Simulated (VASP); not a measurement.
# SnO2 in VASP: further runs, part 2 of 3

VASP 6.6.1. The steps go on from the part before.

## 4. Single point, PBE

File INCAR:

```
  PREC = Accurate
  ENCUT = 520
  EDIFF = 1E-6
  ISMEAR = 0
  SIGMA = 0.05
  LREAL = F
  LASPH = T
  NELM = 80
  ALGO = Normal
  ISIF = 2
  LWAVE = F
  LCHARG = F
  GGA = PE
  NBANDS = 35
```

File KPOINTS:

```
Automatic mesh
0
Gamma
  6 6 8
```

File POSCAR:

```
SnO2
1.0
    4.7289933970      0.0000000000      0.0000000000
    0.0000000000      4.7290067813      0.0000000000
    0.0000000000      0.0000000000      3.3746096881
Sn O
2 4
Direct
    0.5000000000      0.5000000000      0.5000000000
    0.0000000000      0.0000000000      0.0000000000
    0.3138957232      0.3139536156      0.0000000000
    0.8138957232      0.1860463844      0.5000000000
    0.1861042768      0.8139536156      0.5000000000
    0.6861042768      0.6860463844      0.0000000000
```

Potentials or basis: VASP PAW PBE potentials, release 64 (Sn_d, O).

Command:

```console
cat potpaw_PBE.64/Sn_d/POTCAR potpaw_PBE.64/O/POTCAR > POTCAR
mpirun -np 1 vasp_std > vasp.out
```

OUTCAR:

```text
PREC = Accurate
   ENCUT = 520
   EDIFF = 1E-6
   ISMEAR = 0
   LREAL = F
   LASPH = T
   NELM = 80
   ISIF = 2
   GGA = PE

 ion  position               nearest neighbor table
   1  0.500  0.500  0.500-   3 2.10   6 2.10   3 2.10   6 2.10   5 2.10   4 2.10   2 3.75   2 3.75
                             2 3.75   2 3.75   2 3.75   2 3.75   2 3.75   2 3.75
   2  0.000  0.000  0.000-   4 2.10   5 2.10   4 2.10   5 2.10   3 2.10   6 2.10   1 3.75   1 3.75
                             1 3.75   1 3.75   1 3.75   1 3.75   1 3.75   1 3.75
   3  0.314  0.314  0.000-   1 2.10   1 2.10   2 2.10
   4  0.814  0.186  0.500-   2 2.10   2 2.10   1 2.10
   5  0.186  0.814  0.500-   2 2.10   2 2.10   1 2.10
   6  0.686  0.686  0.000-   1 2.10   1 2.10   2 2.10

  LATTYP: Found a simple tetragonal cell.
 ALAT       =     4.7289933970
 C/A-ratio  =     0.7136000000

  Lattice vectors:

 A1 = (   4.7289933970,   0.0000000000,   0.0000000000)
 A2 = (   0.0000000000,   4.7290067813,   0.0000000000)
 A3 = (   0.0000000000,   0.0000000000,   3.3746096881)

Analysis of symmetry for initial positions (statically):
=====================================================================
 Subroutine PRICEL returns:
 Original cell was already a primitive cell.

 Routine SETGRP: Setting up the symmetry group for a
 simple tetragonal supercell.

 Subroutine GETGRP returns: Found  8 space group operations
 (whereof  4 operations were pure point group operations)
 out of a pool of 16 trial point group operations.

The static configuration has the point symmetry C_2h.
 The point group associated with its full space group is D_2h.

Analysis of symmetry for dynamics (positions and initial velocities):
=====================================================================
 Subroutine PRICEL returns:
 Original cell was already a primitive cell.

 Routine SETGRP: Setting up the symmetry group for a
 simple tetragonal supercell.

 Subroutine GETGRP returns: Found  8 space group operations
 (whereof  4 operations were pure point group operations)
 out of a pool of 16 trial point group operations.

The dynamic configuration has the point symmetry C_2h.
 The point group associated with its full space group is D_2h.

 Subroutine INISYM returns: Found  8 space group operations
 (whereof  4 operations are pure point group operations),
 and found     1 'primitive' translations

----------------------------------------------------------------------------------------

                                     Primitive cell

  volume of cell :      75.4679

  direct lattice vectors                    reciprocal lattice vectors
     4.728993397  0.000000000  0.000000000     0.211461492  0.000000000  0.000000000
     0.000000000  4.729006781  0.000000000     0.000000000  0.211460894  0.000000000
     0.000000000  0.000000000  3.374609688     0.000000000  0.000000000  0.296330566

  length of vectors
     4.728993397  4.729006781  3.374609688     0.211461492  0.211460894  0.296330566

  position of ions in fractional coordinates (direct lattice)
     0.500000000  0.500000000  0.500000000
     0.000000000  0.000000000  0.000000000
     0.313895723  0.313953616  0.000000000
     0.813895723  0.186046384  0.500000000
     0.186104277  0.813953616  0.500000000
     0.686104277  0.686046384  0.000000000

  ion indices of the primitive-cell ions
   primitive index   ion index
                 1           1
                 2           2
[... 38 lines left out ...]
  0.500000  0.000000  0.000000      1.000000
[... 16 lines left out ...]
  0.000000  0.500000  0.125000      2.000000
  0.166667  0.166667  0.125000      8.000000
 [... further k-points ...]
   k-points           NKPTS =     80   k-points in BZ     NKDIM =     80   number of bands    NBANDS=     35
   number of dos      NEDOS =    301   number of ions     NIONS =      6
   total plane-waves  NPLWV =  36288
   dimension x,y,z NGX =    36 NGY =   36 NGZ =   28
   dimension x,y,z NGXF=    72 NGYF=   72 NGZF=   56
   ions per type =               2   4
   NGX,Y,Z   is equivalent  to a cutoff of  12.66, 12.66, 13.79 a.u.
   NGXF,Y,Z  is equivalent  to a cutoff of  25.31, 25.31, 27.59 a.u.
 SYSTEM =  unknown system
   PREC   = accura    normal or accurate (medium, high low for compatibility)
   ISTART =      0    job   : 0-new  1-cont  2-samecut
   ICHARG =      2    charge: 1-file 2-atom 10-const
   ISPIN  =      1    spin polarized calculation?
   LNONCOLLINEAR =      F non collinear calculations
   LSORBIT =      F    spin-orbit coupling
   LASPH  =      T    aspherical Exc in radial PAW
   ENCUT  =  520.0 eV  38.22 Ry    6.18 a.u.   8.79  8.79  6.27*2*pi/ulx,y,z
   NELM   =     80;   NELMIN=  2; NELMDL= -5     # of ELM steps
   EDIFF  = 0.1E-05   stopping-criterion for ELM
   LREAL  =      F    real-space projection
   EDIFFG = 0.1E-04   stopping-criterion for IOM
   NSW    =      0    number of steps for IOM
   IBRION =     -1    ionic relax: 0-MD 1-quasi-New 2-CG
   NFREE  =      0    steps in history (QN), initial steepest desc. (CG)
   ISIF   =      2    stress and relaxation
   ISYM   =      2    0-nonsym 1-usesym 2-fastsym
   POTIM  = 0.5000    time-step for ionic-motion
   TEBEG  =    0.0;   TEEND  =   0.0 temperature during run
   PSTRESS=    0.0 pullay stress
   NELECT =      52.0000    total number of electrons
   NUPDOWN=      -1.0000    fix difference up-down
   EMIN   =  10.00;   EMAX   =-10.00  energy-range for DOS
   EFERMI =   0.00;   METHOD = LEGACY
   ISMEAR =     0;   SIGMA  =   0.05  broadening in eV -4-tet -1-fermi 0-gaus
   EFERMI_NEDOS =   21; number of points for ismear=-14 and -15
   IALGO  =     38    algorithm
   IMIX   =      4    mixing-type and parameters
     AMIX     =   0.40;   BMIX     =  1.00
     AMIX_MAG =   1.60;   BMIX_MAG =  1.00
  volume/ion in A,a.u.               =      12.58        84.88
  Fermi-wavevector in a.u.,A,eV,Ry     =   1.445956  2.732461 28.446926  2.090790
  Thomas-Fermi vector in A             =   2.564080
   LORBIT       =      0    0 simple, 1 ext, 2 COOP (PROOUT), +10 PAW based schemes
   GGA     = PE    functional components
   LHFCALC =     F    Hartree Fock is set to
   AEXX    =    0.0000 exact exchange contribution
   IVDW    =     0    specifies the selected vdW correction
   LEPSILON=     F    determine dielectric tensor
   LRPA    =     F    only Hartree local field effects (RPA)
 non-spin polarized calculation
 Gauss-broadening in eV      SIGMA  =   0.05
  energy-cutoff  :      520.00
  volume of cell :       75.47
 maximum number of plane-waves:      2068
   NGX = 17   NGY = 17   NGZ = 13

 number of electron      51.9999985 magnetization

 Free energy of the ion-electron system (eV)
  ---------------------------------------------------
  ext. energy  EPLUGINS =         0.00000000
  ---------------------------------------------------
  free energy    TOTEN  =       -37.12209265 eV

  energy without entropy =      -37.12209265  energy(sigma->0) =      -37.12209265

 E-fermi :   5.8279     XC(G=0): -10.9977

 val. band max:        5.5356908713   @ k =   0.0000   0.0000   0.0000
 cond. band min:       6.0614573833   @ k =   0.0000   0.0000   0.0000
 fundamental gap:      0.5257665119
 Fermi energy:         5.8279151855

 k-point     1 :       0.0000    0.0000    0.0000
  band No.  band energies     occupation
      1     -15.4305      2.00000
      2     -14.7682      2.00000
      3     -14.6261      2.00000
      4     -14.6067      2.00000
      5     -14.6067      2.00000
      6     -14.5566      2.00000
[... 901 lines left out ...]
     34      17.6641      0.00000
     35      17.7282      0.00000

 [... further k-points ...]

------------------------ aborting loop because EDIFF is reached ----------------------------------------

  FORCE on cell =-STRESS in cart. coord.  units (eV):
  Direction    XX          YY          ZZ          XY          YZ          ZX
  --------------------------------------------------------------------------------------
  -------------------------------------------------------------------------------------
  Total        1.3941490      1.3931125     -3.1394902      0.0000000      0.0000000      0.0000000
  in kB       29.5976731     29.5756685    -66.6511307      0.0000000      0.0000000      0.0000000
  external PRESSURE =      -2.4925964 kB  Pullay stress =       0.0000000 kB

 VOLUME and BASIS-vectors are now :
 -----------------------------------------------------------------------------
  energy-cutoff  :      520.00
  volume of cell :       75.47
      direct lattice vectors                 reciprocal lattice vectors
     4.728993397  0.000000000  0.000000000     0.211461492  0.000000000  0.000000000
     0.000000000  4.729006781  0.000000000     0.000000000  0.211460894  0.000000000
     0.000000000  0.000000000  3.374609688     0.000000000  0.000000000  0.296330566

 POSITION                                       TOTAL-FORCE (eV/Angst)
 -----------------------------------------------------------------------------------
      2.36450      2.36450      1.68730         0.000000      0.000000      0.000000
      0.00000      0.00000      0.00000         0.000000      0.000000      0.000000
      1.48441      1.48469      0.00000        -0.674743     -0.674862      0.000000
      3.84891      0.87981      1.68730        -0.674743      0.674862      0.000000
      0.88009      3.84919      1.68730         0.674743     -0.674862     -0.000000
      3.24458      3.24432      0.00000         0.674743      0.674862     -0.000000
 -----------------------------------------------------------------------------------
    total drift:                               -0.000000      0.000000     -0.000000

  FREE ENERGIE OF THE ION-ELECTRON SYSTEM (eV)
  ---------------------------------------------------
  free  energy   TOTEN  =       -37.1220926524 eV

  energy  without entropy=      -37.1220926524  energy(sigma->0) =      -37.12209265
```

stdout:

```text
POSCAR found type information on POSCAR SnO
 POSCAR found :  2 types and       6 ions
 scaLAPACK will be used
 LDA part: xc-table for (Slater+PW92), standard interpolation
 POSCAR, INCAR and KPOINTS ok, starting setup
 FFT: planning ... GRIDC
 FFT: planning ... GRID_SOFT
 FFT: planning ... GRID
 WAVECAR not read
 entering main loop
```

Run time: 3.8 min. Hardware: 1 thread of Oxide Virtual Turin-like, shared host; peak memory 0.26 GiB.

Results:

- Free energy: -37.1221 eV
- Pressure: -0.2 GPa
- Largest force: 0.954 eV/Å
- Band gap on the k mesh: 0.53 eV

Forces on the atoms (eV/Å):
```
Sn   0.000  0.000  0.000
Sn   0.000  0.000  0.000
O   -0.675 -0.675  0.000
O   -0.675  0.675  0.000
O    0.675 -0.675  0.000
O    0.675  0.675  0.000
```

Levels at points of the mesh, in eV from the valence-band top:
| k point | band 24 | band 25 | band 26 | band 27 | band 28 | band 29 |
| --- | --- | --- | --- | --- | --- | --- |
| (0.00, 0.00, 0.00) | -0.63 | -0.63 | 0.00 | 0.53 | 4.90 | 5.74 |
| (0.50, 0.00, 0.00) | -1.27 | -0.57 | -0.57 | 3.78 | 3.78 | 6.30 |
| (0.00, 0.50, 0.00) | -1.27 | -0.57 | -0.57 | 3.78 | 3.78 | 6.30 |
| (0.50, 0.50, 0.00) | -1.42 | -0.70 | -0.70 | 3.86 | 3.86 | 6.81 |
| (0.00, 0.00, 0.50) | -1.49 | -1.18 | -1.18 | 5.63 | 5.63 | 9.51 |
| (0.50, 0.00, 0.50) | -0.94 | -0.55 | -0.55 | 5.98 | 5.98 | 7.81 |
| (0.00, 0.50, 0.50) | -0.94 | -0.55 | -0.55 | 5.98 | 5.98 | 7.81 |
| (0.50, 0.50, 0.50) | -0.93 | -0.66 | -0.66 | 4.70 | 4.70 | 8.43 |

Caveat: the stress differs along the axes, from -7 to 3 GPa; semilocal functionals underestimate gaps, and a narrow one can read as zero; spin-orbit coupling is left out, which moves the levels of the heavy elements.

(Continued in part 3 of 3.)
